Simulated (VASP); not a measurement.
Input of a VASP 6.6.1 run:

File INCAR:

```
SYSTEM = Al5Ga3As8
ALGO     = Normal         ! electronic algorithm
EDIFF    = 1E-6           ! SCF threshold, eV
ENCUT    = 520            ! plane-wave cutoff, eV
GGA      = PS             ! functional
ISIF     = 2              ! what is computed and relaxed
ISMEAR   = -1             ! smearing method
ISYM     = 0            
LASPH    = .True.         ! aspherical terms in the spheres
LCHARG   = .True.         ! write CHGCAR
LELF     = .True.         ! ELF
LREAL    = Auto         
LVHAR    = .True.       
LWAVE    = .False.        ! write WAVECAR
NBANDS   = 226            ! bands
NELM     = 100            ! most SCF steps
PREC     = Accurate       ! precision mode
SIGMA    = 0.05           ! smearing width, eV
```

File KPOINTS:

```
Automatic mesh
0
Gamma
  1 1 1
  0.25 0.25 0.25
```

The input POSCAR:

```
Al5Ga3As8
1.0
   11.3398366770      0.0000000000      0.0000000000
    0.0000000000     11.3398366770      0.0000000000
    0.0000000000      0.0000000000     11.3398366770
Al Ga As
20 12 32
Direct
    0.9996000000      0.9998860000      0.0002700000
    0.9999410000      0.4996580000      0.0005600000
    0.5003400000      0.9991670000      0.0001170000
    0.5000990000      0.0003200000      0.4993390000
    0.4995580000      0.4995070000      0.0001040000
    0.2496270000      0.2500350000      0.0000260000
    0.2502790000      0.7497400000      0.0007480000
    0.2501750000      0.7501190000      0.4998730000
    0.7497950000      0.2494020000      0.0000600000
    0.7497630000      0.7493420000      0.0002230000
    0.2495670000      0.0003280000      0.2497680000
    0.2503520000      0.0001220000      0.7500900000
    0.2503100000      0.4998210000      0.7498280000
    0.7500790000      0.9999970000      0.7494380000
    0.7502390000      0.4999160000      0.7495540000
    0.0000540000      0.2500130000      0.7496200000
    0.0004610000      0.7499800000      0.7500450000
    0.4996040000      0.2497440000      0.2495850000
    0.5004480000      0.2496390000      0.7495310000
    0.5001930000      0.7498370000      0.7496710000
    0.0006680000      0.0006940000      0.4998320000
    0.0003610000      0.5004470000      0.4997630000
    0.5013620000      0.5001180000      0.4992740000
    0.2505710000      0.2511200000      0.5000490000
    0.7506660000      0.2505900000      0.4995020000
    0.7509380000      0.7504450000      0.4997180000
    0.2504740000      0.5007520000      0.2505180000
    0.7508520000      0.9998580000      0.2503470000
    0.7503970000      0.5002420000      0.2505210000
    0.0001010000      0.2506170000      0.2504360000
    0.0000860000      0.7504620000      0.2506680000
    0.5011980000      0.7497120000      0.2501520000
    0.1244030000      0.1252720000      0.1249280000
    0.1258640000      0.1257360000      0.6248960000
    0.1246840000      0.6249980000      0.1255950000
    0.1256270000      0.6252080000      0.6251630000
    0.6251260000      0.1243260000      0.1252130000
    0.6256600000      0.1251360000      0.6241860000
    0.6248670000      0.6241880000      0.1250420000
    0.6258250000      0.6254640000      0.6246570000
    0.3743100000      0.3751490000      0.1251690000
    0.3760670000      0.3757960000      0.6247860000
    0.3753510000      0.8747290000      0.1258160000
    0.3755730000      0.8754820000      0.6250920000
    0.8745180000      0.3746540000      0.1251480000
    0.8755610000      0.3752700000      0.6244280000
    0.8748260000      0.8743760000      0.1250700000
    0.8760510000      0.8754510000      0.6248330000
    0.3745700000      0.1254430000      0.3749970000
    0.3754490000      0.1251740000      0.8753660000
    0.3758960000      0.6252840000      0.3751830000
    0.3753060000      0.6252130000      0.8751890000
    0.8754260000      0.1250880000      0.3749050000
    0.8751510000      0.1249240000      0.8746730000
    0.8752780000      0.6250460000      0.3749300000
    0.8754440000      0.6249830000      0.8751150000
    0.1252240000      0.3754830000      0.3749200000
    0.1250990000      0.3751550000      0.8748660000
    0.1252170000      0.8754050000      0.3751640000
    0.1254970000      0.8752500000      0.8756120000
    0.6251620000      0.3745750000      0.3742530000
    0.6251770000      0.3750500000      0.8749300000
    0.6257630000      0.8749960000      0.3749880000
    0.6255340000      0.8746930000      0.8748300000
```

Potentials or basis: VASP PAW PBE potentials, release 64 (Al, Ga_d, As).

The run is started by

```console
$ cat potpaw_PBE.64/Al/POTCAR potpaw_PBE.64/Ga_d/POTCAR potpaw_PBE.64/As/POTCAR > POTCAR
$ mpirun -np 1 vasp_std > vasp.out
```

Q: Predict the band gap on the k mesh.

A: 1.82 eV.

Q: Predict the largest force.

A: 0.056 eV/Å.

Q: Predict the pressure.

A: 0.2 GPa.

Forces in eV/Å, atoms in the order of the input:
```
Al  -0.001  0.004  0.006
Al   0.004  0.001  0.009
Al  -0.001  0.003  0.008
Al   0.011  0.017  0.010
Al   0.001 -0.001  0.004
Al  -0.003  0.006  0.005
Al   0.005  0.007  0.012
Al   0.022  0.020  0.025
Al   0.001 -0.004  0.000
Al   0.009 -0.005  0.011
Al   0.007  0.023  0.014
Al   0.010  0.015  0.008
Al   0.018  0.023  0.012
Al   0.022  0.008 -0.004
Al   0.023  0.014  0.006
Al   0.015  0.014 -0.003
Al   0.018  0.019  0.013
Al  -0.004  0.001  0.001
Al   0.020  0.015 -0.004
Al   0.013  0.015  0.004
Ga  -0.004  0.007  0.002
Ga   0.009 -0.003 -0.006
Ga   0.004  0.009  0.002
Ga  -0.013  0.008 -0.006
Ga   0.000 -0.003 -0.017
Ga   0.011 -0.006 -0.003
Ga  -0.018 -0.002  0.008
Ga  -0.007 -0.019 -0.011
Ga  -0.013 -0.020 -0.005
Ga  -0.014 -0.009 -0.005
Ga  -0.007 -0.012 -0.002
Ga  -0.002 -0.008  0.010
As   0.024 -0.008  0.004
As  -0.013 -0.020 -0.010
As   0.028  0.010 -0.004
As  -0.038 -0.029 -0.029
As   0.002  0.019 -0.001
As  -0.008  0.001  0.004
As   0.019  0.024  0.009
As  -0.022 -0.011 -0.016
As   0.031 -0.012 -0.010
As  -0.013 -0.027 -0.008
As   0.005  0.000 -0.022
As  -0.025 -0.035 -0.024
As   0.033  0.024  0.019
As  -0.014 -0.005  0.005
As   0.017  0.039  0.014
As  -0.022 -0.006 -0.008
As   0.015 -0.027 -0.006
As  -0.016 -0.018 -0.013
As  -0.003 -0.006 -0.010
As  -0.024 -0.026 -0.025
As  -0.002  0.019  0.023
As  -0.016 -0.005  0.011
As   0.005  0.017  0.014
As  -0.031 -0.013 -0.013
As   0.014 -0.002  0.023
As  -0.009 -0.016 -0.002
As  -0.022 -0.027 -0.015
As  -0.017 -0.014 -0.026
As   0.031  0.025  0.034
As  -0.013 -0.016 -0.003
As  -0.022  0.004 -0.009
As  -0.028  0.004 -0.011
```

Caveat: the PAW data sets were made with another functional, which shifts forces and pressure a little; a shifted mesh leaves out Γ, where band edges can lie. A k mesh can miss the band edges.

Cost: a run of the PBEsol single point behind this (64 atoms in its input) took 51 min (wall time) on one MPI rank of Intel Xeon 8481C. The host was shared with other jobs.
